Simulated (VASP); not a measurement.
## PtS2: single point with RPBE+D4

PtS2:

```
Pt S
1.0
     3.57537    0.00000    0.00000
    -1.78768    3.09636    0.00000
     0.00000    0.00000    4.43102
Pt S
1 2
Direct
  0.00000 0.00000 0.00000
  0.33333 0.66667 0.27136
  0.66667 0.33333 0.72864
```

```
Program                : VASP 6.6.1
Task                   : single point
Functional             : RPBE
Dispersion             : D4
Potentials or basis    : VASP PAW PBE potentials, release 64 (Pt, S)
Cutoff                 : 500 eV
k mesh                 : 8 × 8 × 6
Occupations            : gaussian, width 0.05 eV
Spin                   : no spin polarisation
Dipole correction      : no
Further INCAR settings : ALGO = Normal; EDIFF = 1e-06; NBANDS = 18
```

```yaml
Pressure: -0.6 GPa
Largest_force: 0.047 eV/Å
Band_gap_on_the_k_mesh: zero (bands 11 and 12 overlap by 0.21 eV)
Dispersion_energy_per_atom: -1.020 eV
```

Forces in eV/Å, atoms in the order of the input:
```
Pt   0.000  0.000  0.000
S    0.000  0.000 -0.047
S    0.000  0.000  0.047
```

Stress tensor (GPa, compression positive):
```
-0.68  0.00  0.00
 0.00 -0.68  0.00
 0.00  0.00 -0.47
```

Levels at points of the mesh, in eV from the Fermi level:
```csv
k point,band 9,band 10,band 11,band 12,band 13,band 14
"(0.00, 0.00, 0.00)",-1.68,-1.68,0.25,0.76,0.76,3.24
"(0.50, 0.00, 0.00)",-3.69,-3.61,-3.12,0.61,2.47,5.51
"(0.00, 0.00, 0.50)",-2.50,-2.50,-1.63,2.34,2.34,5.49
"(0.50, 0.00, 0.50)",-3.34,-3.17,-1.47,0.38,1.66,4.85
```

Wall time 33 s on 1 thread of Intel Xeon 8481C, with other jobs on the host, peak memory 0.19 GiB.

Caveat: the dispersion term is far too large for a dense solid, which distorts pressure and volume; the PAW data sets were made with another functional, which shifts forces and pressure a little; spin-orbit coupling is left out, which moves the levels of the heavy elements.
